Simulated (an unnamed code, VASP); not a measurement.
# One calculation of CuI, two programs

```xyz
2
Lattice="0.0000 2.7947 2.7947 2.7947 0.0000 2.7947 2.7947 2.7947 0.0000" Properties=species:S:1:pos:R:3 pbc="T T T"
Cu    0.0000    0.0000    0.0000
I     2.7947    2.7947    2.7947
```

Alike in both runs: task single point; functional PBEsol; k mesh 13 × 13 × 13; occupations fermi-dirac, width 0.05 eV; no spin polarisation.

|  | VASP | unnamed code |
| --- | --- | --- |
| version | VASP 6.6.1 | unnamed code |
| potentials or method | VASP PAW PBE potentials, release 64 (Cu, I), cutoff 520 eV | all-electron LAPW, scalar-relativistic |

```tsv
	VASP	unnamed code	unnamed code less VASP
pressure (GPa)	0.4	0.0	-0.40
```

VASP's potentials were made for PBE, not for PBEsol. The unnamed code ran all-electron here, and VASP with PAW potentials.

Neither program's run includes spin-orbit coupling.

How long it took:

- unnamed code: 39 s of wall time on 1 thread of an Arm Neoverse V1, started by `dft run input.yaml --threads 1 --pin off --max-ram 2048MiB --backend cpu --events-out ev --progress --plain --runs-dir out`.

Each time is that of a single run on a host shared with other jobs, which can slow it. A run may also have computed things that aren't shown. The unnamed code was a development build. These times show the scale of the cost.
